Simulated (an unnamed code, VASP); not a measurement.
One calculation of KTaO3, two programs

```
K Ta O
1.0
     3.98830    0.00000    0.00000
     0.00000    3.98830    0.00000
     0.00000    0.00000    3.98830
K Ta O
1 1 3
Direct
  0.50000 0.50000 0.50000
  0.00000 0.00000 0.00000
  0.42022 0.92022 0.94358
  0.00000 0.50000 0.00000
  0.00000 0.00000 0.50000
```

Alike in both runs: task single point; functional r2SCAN; k mesh 6 × 6 × 6; occupations gaussian, width 0.05 eV; no spin polarisation.

|  | VASP | unnamed code |
| --- | --- | --- |
| version | VASP 6.6.1 | unnamed code |
| potentials or method | VASP PAW PBE potentials, release 64 (K_sv, Ta_pv, O) | scalar-relativistic, plane waves, PAW |
| plane-wave cutoff (eV) | 520 | 500 |
| valence electrons in the cell | 38 | 40 |

```tsv
	VASP	unnamed code	unnamed code less VASP
gap on the k mesh at the Fermi level (eV)	2.70	2.73	+0.032
least direct gap on the mesh (eV)	3.43	3.44	+0.017
pressure (GPa)	12.5	11.1	-1.43
traceless stress, the component that is largest in VASP (GPa)	11.93	11.34	-0.591
rms of the force components (eV/Å)	2.167	2.046	-0.1213
```

VASP's potentials were made for PBE, not for r2SCAN. Atom by atom the forces differ by 0.145 eV/Å (rms over components). VASP's potentials hold 38 valence electrons a cell and the unnamed code's 40, so a difference there can come from the potentials and not from the codes.

Spin-orbit coupling is off throughout.

Time and hardware:

- unnamed code: 43 s of wall time on 1 thread of an Arm Neoverse V1, started by `dft run input.yaml --threads 1 --pin off --max-ram 2560MiB --backend cpu --events-out ev --progress --plain --runs-dir out`.

Each run was timed once on a host shared with other jobs, which can slow it. A time includes anything else that the run computed. The unnamed code was a development build. These times show the scale of the cost.
